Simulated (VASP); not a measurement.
MgCd3S4:

```
Mg Cd S
1.0
     5.68183    0.00000    0.00000
     0.00000    5.68183    0.00000
     0.00000    0.00000    5.68183
Mg Cd S
1 3 4
Cartesian
  2.8409 2.8409 2.8409
  0.0000 0.0000 2.8409
  0.0000 2.8409 0.0000
  2.8409 0.0000 0.0000
  4.2614 4.2614 4.2614
  4.2614 1.4205 1.4205
  1.4205 4.2614 1.4205
  1.4205 1.4205 4.2614
```

| Item | Value |
| --- | --- |
| Program | VASP 6.6.1 |
| Task | relaxation of cell and atoms |
| Functional | PBE |
| Potentials or basis | VASP PAW PBE potentials, release 64 (Mg, Cd, S) |
| Cutoff | 600 eV |
| k mesh | 4 × 4 × 4 |
| Occupations | gaussian, width 0.1 eV |
| Spin | no spin polarisation |

At the start: pressure 7.1 GPa; volume 22.93 Å³/atom.

Problem. Where does the relaxation end?

Solution. Over 5 steps the energy falls by 61.3 meV/atom and the volume is 25.28 Å³/atom (+10.3 %); space group P-43m (No. 215, to 0.1 Å) before and after.

The path:
```tsv
step	energy change (eV)	largest force (eV/Å)	pressure (GPa)	volume (Å³)
1	0.0000	0.7978	7.14	183.43
2	-0.4135	0.2123	-2.11	211.89
3	-0.4620	0.3339	-0.26	204.10
4	-0.4801	0.2090	-0.14	203.40
5	-0.4907	0.0092	0.10	202.25
```

Final structure:
```xyz
8
Lattice="5.8699 0.0000 0.0000 0.0000 5.8699 0.0000 0.0000 0.0000 5.8699" Properties=species:S:1:pos:R:3 pbc="T T T"
Mg    2.9349    2.9349    2.9349
Cd    5.8699    0.0000    2.9349
Cd    0.0000    2.9349    0.0000
Cd    2.9349    0.0000    0.0000
S     4.3612    4.3612    4.3612
S     4.3612    1.5087    1.5087
S     1.5087    4.3612    1.5087
S     1.5087    1.5087    4.3612
```

The PBE cell relaxation behind this (8 atoms in its input) needed 7.9 min of wall time on one MPI rank of virtual AMD Turin. Launch command: `mpirun -np 1 vasp_std > vasp.out`. The host was shared, so the time is rough.
